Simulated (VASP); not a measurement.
# GaSb (I-4m2) in VASP: single point with PBE

Aim: the single point of GaSb with PBE.

All numbers are computed with VASP 6.6.1; they aren't measurements. Logs are shortened: lines on timing, memory, paths and dates and some standing lists are left out, and cuts for length are marked.

### Step 1. The cell of the first run

Symmetry: I-4m2, No. 119, tetragonal system. The conventional cell has a = 4.326 Å, b = 4.326 Å, c = 5.996 Å, α = 90.00°, β = 90.00°, γ = 90.00°. Ga (site symmetry -4m2) has 4 Sb at 2.63 Å within 3.5 Å. Within 3.5 Å of Sb (site symmetry -4m2) lie 4 Ga at 2.63 Å.

### Step 2. Single point, PBE (strain -0.0200 x Voigt [0, 1, 0, 0, 0, 0])

The input, INCAR:

```
SYSTEM = GaSb
PREC = Accurate
ENCUT = 520
EDIFF = 1E-6
ISMEAR = 0
SIGMA = 0.15
LREAL = .False.
LASPH = .True.
NELM = 100
ALGO = Normal
ISIF = 2
LWAVE = .False.
LCHARG = .False.
GGA = PE
NBANDS = 16
```

The input, KPOINTS:

```
regular mesh
0
Gamma
  14 14 14
  0 0 0
```

The input, POSCAR:

```
GaSb
1.0
    0.0000000000      2.9978200000      3.0590000000
    3.0590000000      0.0000000000      3.0590000000
    3.0590000000      2.9978200000      0.0000000000
Ga Sb
1 1
Direct
    0.0000000000      0.0000000000      0.0000000000
    0.7500000000      0.7500000000      0.7500000000
```

Potentials or basis: VASP PAW PBE potentials, release 64 (Ga_d, Sb).

Started as:

```
$ cat potpaw_PBE.64/Ga_d/POTCAR potpaw_PBE.64/Sb/POTCAR > POTCAR
$ mpirun -np 1 vasp_std > vasp.out
```

OUTCAR:

```text
SYSTEM = GaSb
   PREC = Accurate
   ENCUT = 520
   EDIFF = 1E-6
   ISMEAR = 0
   LREAL = .False.
   LASPH = .True.
   NELM = 100
   ISIF = 2
   GGA = PE

 ion  position               nearest neighbor table
   1  0.000  0.000  0.000-   2 2.63   2 2.63   2 2.63   2 2.63
   2  0.750  0.750  0.750-   1 2.63   1 2.63   1 2.63   1 2.63

  LATTYP: Found a body centered tetragonal cell.
 ALAT       =     4.3260792873
 C/A-ratio  =     1.3859292911

  Lattice vectors:

 A1 = (   0.0000000000,  -2.9978200000,   3.0590000000)
 A2 = (   0.0000000000,  -2.9978200000,  -3.0590000000)
 A3 = (   3.0590000000,   2.9978200000,   0.0000000000)

Analysis of symmetry for initial positions (statically):
=====================================================================
 Subroutine PRICEL returns:
 Original cell was already a primitive cell.

 Routine SETGRP: Setting up the symmetry group for a
 body centered tetragonal supercell.

 Subroutine GETGRP returns: Found  8 space group operations
 (whereof  8 operations were pure point group operations)
 out of a pool of 16 trial point group operations.

The static configuration has the point symmetry D_2d.

Analysis of symmetry for dynamics (positions and initial velocities):
=====================================================================
 Subroutine PRICEL returns:
 Original cell was already a primitive cell.

 Routine SETGRP: Setting up the symmetry group for a
 body centered tetragonal supercell.

 Subroutine GETGRP returns: Found  8 space group operations
 (whereof  8 operations were pure point group operations)
 out of a pool of 16 trial point group operations.

The dynamic configuration has the point symmetry D_2d.

 Subroutine INISYM returns: Found  8 space group operations
 (whereof  8 operations are pure point group operations),
 and found     1 'primitive' translations

----------------------------------------------------------------------------------------

                                     Primitive cell

  volume of cell :      56.1041

  direct lattice vectors                    reciprocal lattice vectors
     0.000000000  2.997820000  3.059000000    -0.163452109  0.166787866  0.163452109
     3.059000000  0.000000000  3.059000000     0.163452109 -0.166787866  0.163452109
     3.059000000  2.997820000  0.000000000     0.163452109  0.166787866 -0.163452109

  length of vectors
     4.283036978  4.326079287  4.283036978     0.285046270  0.285046270  0.285046270

  position of ions in fractional coordinates (direct lattice)
     0.000000000  0.000000000  0.000000000
     0.750000000  0.750000000  0.750000000

  ion indices of the primitive-cell ions
   primitive index   ion index
                 1           1
                 2           2

----------------------------------------------------------------------------------------

 KPOINTS: regular mesh

Automatic generation of k-mesh.
 Grid dimensions read from file:
 generate k-points for:   14   14   14

 Generating k-lattice:

  Cartesian coordinates                     Fractional coordinates (reciprocal lattice)
    -0.011675151  0.011913419  0.011675151     0.071428571  0.000000000  0.000000000
     0.011675151 -0.011913419  0.011675151     0.000000000  0.071428571  0.000000000
     0.011675151  0.011913419 -0.011675151     0.000000000  0.000000000  0.071428571

  Length of vectors
     0.020360448  0.020360448  0.020360448

  Shift w.r.t. Gamma in fractional coordinates (k-lattice)
     0.000000000  0.000000000  0.000000000

 Subroutine IBZKPT returns following result:
 ===========================================

 Found    244 irreducible k-points:

 Following reciprocal coordinates:
            Coordinates               Weight
  0.000000  0.000000  0.000000      1.000000
  0.071429  0.000000  0.000000      8.000000
  0.142857  0.000000  0.000000      8.000000
  0.214286  0.000000 -0.000000      8.000000
  0.285714  0.000000  0.000000      8.000000
  0.357143  0.000000  0.000000      8.000000
[... 16 lines left out ...]
  0.214286  0.142857  0.000000     16.000000
  0.285714  0.142857 -0.000000     16.000000
 [... further k-points ...]
   k-points           NKPTS =    244   k-points in BZ     NKDIM =    244   number of bands    NBANDS=     16
   number of dos      NEDOS =    301   number of ions     NIONS =      2
   total plane-waves  NPLWV =  32768
   dimension x,y,z NGX =    32 NGY =   32 NGZ =   32
   dimension x,y,z NGXF=    64 NGYF=   64 NGZF=   64
   ions per type =               1   1
   NGX,Y,Z   is equivalent  to a cutoff of  12.42, 12.30, 12.42 a.u.
   NGXF,Y,Z  is equivalent  to a cutoff of  24.84, 24.59, 24.84 a.u.
 SYSTEM =  GaSb
   PREC   = accura    normal or accurate (medium, high low for compatibility)
   ISTART =      0    job   : 0-new  1-cont  2-samecut
   ICHARG =      2    charge: 1-file 2-atom 10-const
   ISPIN  =      1    spin polarized calculation?
   LNONCOLLINEAR =      F non collinear calculations
   LSORBIT =      F    spin-orbit coupling
   LASPH  =      T    aspherical Exc in radial PAW
   ENCUT  =  520.0 eV  38.22 Ry    6.18 a.u.   7.96  8.04  7.96*2*pi/ulx,y,z
   NELM   =    100;   NELMIN=  2; NELMDL= -5     # of ELM steps
   EDIFF  = 0.1E-05   stopping-criterion for ELM
   LREAL  =      F    real-space projection
   EDIFFG = 0.1E-04   stopping-criterion for IOM
   NSW    =      0    number of steps for IOM
   IBRION =     -1    ionic relax: 0-MD 1-quasi-New 2-CG
   NFREE  =      0    steps in history (QN), initial steepest desc. (CG)
   ISIF   =      2    stress and relaxation
   ISYM   =      2    0-nonsym 1-usesym 2-fastsym
   POTIM  = 0.5000    time-step for ionic-motion
   TEBEG  =    0.0;   TEEND  =   0.0 temperature during run
   PSTRESS=    0.0 pullay stress
   NELECT =      18.0000    total number of electrons
   NUPDOWN=      -1.0000    fix difference up-down
   EMIN   =  10.00;   EMAX   =-10.00  energy-range for DOS
   EFERMI =   0.00;   METHOD = LEGACY
   ISMEAR =     0;   SIGMA  =   0.15  broadening in eV -4-tet -1-fermi 0-gaus
   EFERMI_NEDOS =   21; number of points for ismear=-14 and -15
   IALGO  =     38    algorithm
   IMIX   =      4    mixing-type and parameters
     AMIX     =   0.40;   BMIX     =  1.00
     AMIX_MAG =   1.60;   BMIX_MAG =  1.00
  volume/ion in A,a.u.               =      28.05       189.30
  Fermi-wavevector in a.u.,A,eV,Ry     =   1.120730  2.117872 17.089391  1.256035
  Thomas-Fermi vector in A             =   2.257378
   LORBIT       =      0    0 simple, 1 ext, 2 COOP (PROOUT), +10 PAW based schemes
   GGA     = PE    functional components
   LHFCALC =     F    Hartree Fock is set to
   AEXX    =    0.0000 exact exchange contribution
   IVDW    =     0    specifies the selected vdW correction
   LEPSILON=     F    determine dielectric tensor
   LRPA    =     F    only Hartree local field effects (RPA)
 non-spin polarized calculation
 Gauss-broadening in eV      SIGMA  =   0.15
  energy-cutoff  :      520.00
  volume of cell :       56.10
 maximum number of plane-waves:      1536
   NGX = 15   NGY = 17   NGZ = 15

 number of electron      17.9999987 magnetization

 Free energy of the ion-electron system (eV)
  ---------------------------------------------------
  ext. energy  EPLUGINS =         0.00000000
  ---------------------------------------------------
  free energy    TOTEN  =        -7.32993494 eV

  energy without entropy =       -7.32981360  energy(sigma->0) =       -7.32987427

 E-fermi :   5.2473     XC(G=0):  -9.1790

 val. band max:        5.1549607364   @ k =   0.0000   0.0000   0.0000
 cond. band min:       5.2567174659   @ k =   0.0000   0.0000   0.0000
 fundamental gap:      0.1017567295
 Fermi energy:         5.2472769708

 k-point     1 :       0.0000    0.0000    0.0000
  band No.  band energies     occupation
      1      -9.9966      2.00000
      2      -9.9966      2.00000
      3      -9.9939      2.00000
      4      -9.9440      2.00000
      5      -9.9417      2.00000
      6      -6.5402      2.00000
[... 8 lines left out ...]
     15      13.5412      0.00000
     16      13.8645      0.00000

 k-point     2 :       0.0714    0.0000    0.0000
  band No.  band energies     occupation
      1      -9.9977      2.00000
      2      -9.9959      2.00000
      3      -9.9937      2.00000
      4      -9.9441      2.00000
      5      -9.9417      2.00000
      6      -6.4862      2.00000
[... 8 lines left out ...]
     15      13.1322      0.00000
     16      13.3882      0.00000

 k-point     3 :       0.1429    0.0000    0.0000
  band No.  band energies     occupation
      1     -10.0017      2.00000
      2      -9.9941      2.00000
      3      -9.9922      2.00000
      4      -9.9444      2.00000
      5      -9.9419      2.00000
      6      -6.3266      2.00000
[... 8 lines left out ...]
     15      12.6899      0.00000
     16      12.8896      0.00000

 k-point     4 :       0.2143    0.0000   -0.0000
  band No.  band energies     occupation
      1     -10.0077      2.00000
      2      -9.9916      2.00000
      3      -9.9898      2.00000
      4      -9.9446      2.00000
      5      -9.9419      2.00000
      6      -6.0691      2.00000
[... 8 lines left out ...]
     15      12.5558      0.00000
     16      12.7074      0.00000

 k-point     5 :       0.2857    0.0000    0.0000
  band No.  band energies     occupation
      1     -10.0144      2.00000
      2      -9.9890      2.00000
      3      -9.9873      2.00000
      4      -9.9447      2.00000
      5      -9.9418      2.00000
      6      -5.7308      2.00000
[... 8 lines left out ...]
     15      12.8307      0.00000
     16      12.8763      0.00000

 k-point     6 :       0.3571    0.0000    0.0000
  band No.  band energies     occupation
      1     -10.0203      2.00000
      2      -9.9868      2.00000
      3      -9.9852      2.00000
      4      -9.9445      2.00000
      5      -9.9415      2.00000
      6      -5.3499      2.00000
[... 8 lines left out ...]
     15      13.4445      0.00000
     16      13.4874      0.00000

 k-point     7 :       0.4286    0.0000   -0.0000
  band No.  band energies     occupation
      1     -10.0244      2.00000
      2      -9.9855      2.00000
      3      -9.9838      2.00000
      4      -9.9443      2.00000
      5      -9.9411      2.00000
      6      -5.0105      2.00000
[... 8 lines left out ...]
     15      14.2979      0.00000
     16      14.3963      0.00000

 k-point     8 :       0.5000    0.0000    0.0000
  band No.  band energies     occupation
      1     -10.0258      2.00000
      2      -9.9851      2.00000
      3      -9.9834      2.00000
      4      -9.9442      2.00000
      5      -9.9409      2.00000
      6      -4.8634      2.00000
[... 8 lines left out ...]
     15      14.9890      0.00000
     16      15.1246      0.00000

 k-point     9 :       0.0714    0.0714    0.0000
  band No.  band energies     occupation
      1      -9.9993      2.00000
      2      -9.9953      2.00000
      3      -9.9927      2.00000
      4      -9.9440      2.00000
      5      -9.9419      2.00000
      6      -6.4690      2.00000
[... 8 lines left out ...]
     15      12.6066      0.00000
     16      13.8357      0.00000
[... 172 lines left out ...]
 k-point    19 :      -0.2143    0.0714    0.0000
  band No.  band energies     occupation
      1     -10.0111      2.00000
      2      -9.9897      2.00000
      3      -9.9887      2.00000
      4      -9.9453      2.00000
      5      -9.9416      2.00000
      6      -5.9162      2.00000
[... 8 lines left out ...]
     15      12.5300      0.00000
     16      13.3564      0.00000

 k-point    20 :      -0.1429    0.0714    0.0000
  band No.  band energies     occupation
      1     -10.0049      2.00000
      2      -9.9921      2.00000
      3      -9.9914      2.00000
      4      -9.9449      2.00000
      5      -9.9416      2.00000
      6      -6.2027      2.00000
[... 8 lines left out ...]
     15      12.3751      0.00000
     16      12.9616      0.00000

 k-point    21 :      -0.0714    0.0714    0.0000
  band No.  band energies     occupation
      1      -9.9999      2.00000
      2      -9.9942      2.00000
      3      -9.9936      2.00000
      4      -9.9445      2.00000
      5      -9.9417      2.00000
      6      -6.3962      2.00000
[... 8 lines left out ...]
     15      12.6627      0.00000
     16      13.1748      0.00000

 k-point    22 :       0.1429    0.1429    0.0000
  band No.  band energies     occupation
      1     -10.0067      2.00000
      2      -9.9916      2.00000
      3      -9.9893      2.00000
      4      -9.9446      2.00000
      5      -9.9421      2.00000
      6      -6.2574      2.00000
[... 8 lines left out ...]
     15      12.2662      0.00000
     16      14.0291      0.00000

 k-point    23 :       0.2143    0.1429    0.0000
  band No.  band energies     occupation
      1     -10.0116      2.00000
      2      -9.9891      2.00000
      3      -9.9871      2.00000
      4      -9.9454      2.00000
      5      -9.9420      2.00000
      6      -6.0672      2.00000
[... 8 lines left out ...]
     15      12.9451      0.00000
     16      13.9124      0.00000

 k-point    24 :       0.2857    0.1429   -0.0000
  band No.  band energies     occupation
      1     -10.0169      2.00000
      2      -9.9868      2.00000
      3      -9.9847      2.00000
      4      -9.9459      2.00000
      5      -9.9419      2.00000
      6      -5.7845      2.00000
[... 8 lines left out ...]
     15      13.4681      0.00000
     16      13.9252      0.00000

 [... further k-points ...]

------------------------ aborting loop because EDIFF is reached ----------------------------------------

  FORCE on cell =-STRESS in cart. coord.  units (eV):
  Direction    XX          YY          ZZ          XY          YZ          ZX
  --------------------------------------------------------------------------------------
  -------------------------------------------------------------------------------------
  Total        1.1563925      1.4466356      1.1563925     -0.0000000      0.0000000      0.0000000
  in kB       33.0233659     41.3119062     33.0233659     -0.0000000      0.0000000      0.0000000
  external PRESSURE =      35.7862127 kB  Pullay stress =       0.0000000 kB

 VOLUME and BASIS-vectors are now :
 -----------------------------------------------------------------------------
  energy-cutoff  :      520.00
  volume of cell :       56.10
      direct lattice vectors                 reciprocal lattice vectors
     0.000000000  2.997820000  3.059000000    -0.163452109  0.166787866  0.163452109
     3.059000000  0.000000000  3.059000000     0.163452109 -0.166787866  0.163452109
     3.059000000  2.997820000  0.000000000     0.163452109  0.166787866 -0.163452109

 POSITION                                       TOTAL-FORCE (eV/Angst)
 -----------------------------------------------------------------------------------
      0.00000      0.00000      0.00000        -0.000000     -0.000000     -0.000000
      4.58850      4.49673      4.58850         0.000000      0.000000      0.000000
 -----------------------------------------------------------------------------------
    total drift:                               -0.000002     -0.000000     -0.000003

  FREE ENERGIE OF THE ION-ELECTRON SYSTEM (eV)
  ---------------------------------------------------
  free  energy   TOTEN  =        -7.3299349445 eV

  energy  without entropy=       -7.3298135980  energy(sigma->0) =       -7.32987427
```

Run time: 83 s. Hardware: 1 thread of Intel Xeon Platinum 8488C (Sapphire Rapids), shared host; peak memory 0.35 GiB.

What came out:

- Free energy: -7.3299 eV
- Pressure: 3.6 GPa
- Band gap on the k mesh: 0.10 eV

Caveat: the cell differs from its parent crystal (strain -0.0200 x Voigt [0, 1, 0, 0, 0, 0]); the cell stands under pressure; semilocal functionals underestimate gaps, and a narrow one can read as zero; spin-orbit coupling is left out, which moves the levels of the heavy elements. A k mesh can miss the band edges.
